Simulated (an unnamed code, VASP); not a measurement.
Two plane-wave programs on BeTe

```xyz
2
Lattice="0.0000 2.9336 2.7460 2.9336 0.0000 2.7460 2.9336 2.9336 0.0000" Properties=species:S:1:pos:R:3 pbc="T T T"
Be    0.0000    0.0000    0.0000
Te    1.4668    1.4668    1.3730
```

Change from the starting cell: epitaxial_xy strain +3.7%.

Alike in both runs: task single point; functional r2SCAN; k mesh 8 × 8 × 8; no spin polarisation.

|  | VASP | unnamed code |
| --- | --- | --- |
| version | VASP 6.6.1 | unnamed code |
| potentials or method | VASP PAW PBE potentials, release 64 (Be, Te) | plane waves, PAW |
| plane-wave cutoff (eV) | 520 | 500 |
| occupations | gaussian, width 0.01 eV | fixed |
| valence electrons in the cell | 8 | 18 |

```csv
,VASP,unnamed code,unnamed code less VASP
gap on the k mesh at the Fermi level (eV),2.00,2.00,+0.006
pressure (GPa),-2.2,-2.4,-0.12
"traceless stress, the component that is largest in VASP (GPa)",2.37,2.38,+0.012
```

VASP's potentials were made for PBE, not for r2SCAN. VASP's potentials hold 8 valence electrons a cell and the unnamed code's 18, so a difference there can come from the potentials and not from the codes.

Neither program's run includes spin-orbit coupling.

Cost of the runs:

|  | VASP | unnamed code |
| --- | --- | --- |
| wall time | not given | 3.6 s |
| run on | 1 core | 4 threads |
| processor | Intel Xeon 8259CL | Arm Neoverse V1 |
| launch command | `mpirun -np 1 vasp_std > vasp.out` | `dft run input.yaml --threads 4 --pin off --max-ram 4608MiB --backend cpu --events-out ev --progress --plain --runs-dir out` |

Each run was timed once on a host shared with other jobs, which can slow it. A run may also have computed things that aren't shown. The unnamed code was a development build.
